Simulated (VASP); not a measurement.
A run of VASP 6.6.1:

File INCAR:

```
SYSTEM = RuS3
ALGO = Normal
EDIFF = 1E-6
ENCUT = 560
GGA = PS
GGA_COMPAT = .FALSE.
ISIF = 2
ISMEAR = 0
LASPH = .TRUE.
LCHARG = .FALSE.
LREAL = .FALSE.
LWAVE = .FALSE.
NBANDS = 44
NELM = 120
PREC = Accurate
SIGMA = 0.1
```

The input KPOINTS:

```
k-points
0
G
  4 6 4
  0 0 0
```

Contents of POSCAR:

```
RuS3
1.0
    4.8252616868      0.0000000000     -0.0012683996
    0.0000000000      3.4457385922      0.0000000000
   -1.1352785321      0.0000000000      8.4432732430
Ru S
2 6
Direct
    0.2888805124      0.7500000000      0.6605350605
    0.7111194876      0.2500000000      0.3394649395
    0.8893294869      0.7500000000      0.1797136427
    0.1106705131      0.2500000000      0.8202863573
    0.2427800093      0.2500000000      0.4688048582
    0.7572199907      0.7500000000      0.5311951418
    0.5419333895      0.2500000000      0.8192743472
    0.4580666105      0.7500000000      0.1807256528
```

Potentials or basis: VASP PAW PBE potentials, release 64 (Ru_sv, S).

Run with:

```bash
$ cat potpaw_PBE.64/Ru_sv/POTCAR potpaw_PBE.64/S/POTCAR > POTCAR
$ mpirun -np 1 vasp_std > vasp.out
```

Hardware: 1 thread of Intel(R) Xeon(R) Platinum 8488C (Sapphire Rapids), on a shared host.

Problem. How long does it take, and how much memory?

Solution. Run time: 3.1 min on 1 thread of Intel(R) Xeon(R) Platinum 8488C (Sapphire Rapids), on a shared host, peak memory 0.38 GiB. Counts: scf iterations 14, k points 40.
